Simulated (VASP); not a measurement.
Set up this calculation in VASP 6.6.1, as the native input.

```
Task                   : single point
Functional             : PBE
Dispersion             : D3(BJ)
Potentials or basis    : VASP PAW PBE potentials, release 64 (Ba_sv, Cu_sv_GW)
Cutoff                 : 610 eV
k mesh                 : 9 × 9 × 1
Occupations            : gaussian, width 0.05 eV
Spin                   : no spin polarisation
Dipole correction      : yes
Further INCAR settings : ALGO = Normal; EDIFF = 1e-06; NBANDS = 37; NELMDL = -8
```

The structure of BaCu lies in POSCAR:

```
BaCu
1.0
    4.3564897878     -0.0000000028      0.0000000000
   -2.1782448914      3.7728308290      0.0000000000
    0.0000000000      0.0000000000     24.2566193895
Ba Cu
2 2
Direct
    0.6666666667      0.3333333333      0.4131195935
    0.6666666667      0.3333333333      0.5868804051
    0.3333333333      0.6666666667      0.5000000007
    0.0000000000      0.0000000000      0.5000000007
```

The input as run:

INCAR

```
ALGO = Normal
DIPOL = 0.5 0.5 0.500
EDIFF = 1E-6
ENCUT = 610
GGA = PE
GGA_COMPAT = False
IDIPOL = 3
ISIF = 2
ISMEAR = 0
IVDW = 12
LASPH = True
LCHARG = False
LDIPOL = True
LREAL = False
LWAVE = False
NBANDS = 37
NELM = 120
NELMDL = -8
PREC = Accurate
SIGMA = 0.05
```

KPOINTS

```
k-points
0
Gamma
  9 9 1
```

Potentials or basis: VASP PAW PBE potentials, release 64 (Ba_sv, Cu_sv_GW).

The run is started by

```console
$ cat potpaw_PBE.64/Ba_sv/POTCAR potpaw_PBE.64/Cu_sv_GW/POTCAR > POTCAR
$ mpirun -np 1 vasp_std > vasp.out
```

It gave:

```json
{
  "Largest force": "0.096 eV/Å",
  "Dispersion energy per atom": "-0.234 eV"
}
```

It took 10 min on 1 thread of Intel(R) Xeon(R) Platinum 8259CL CPU @ 2.50GHz (Skylake/Cascade Lake), with other jobs on the host, peak memory 0.69 GiB.
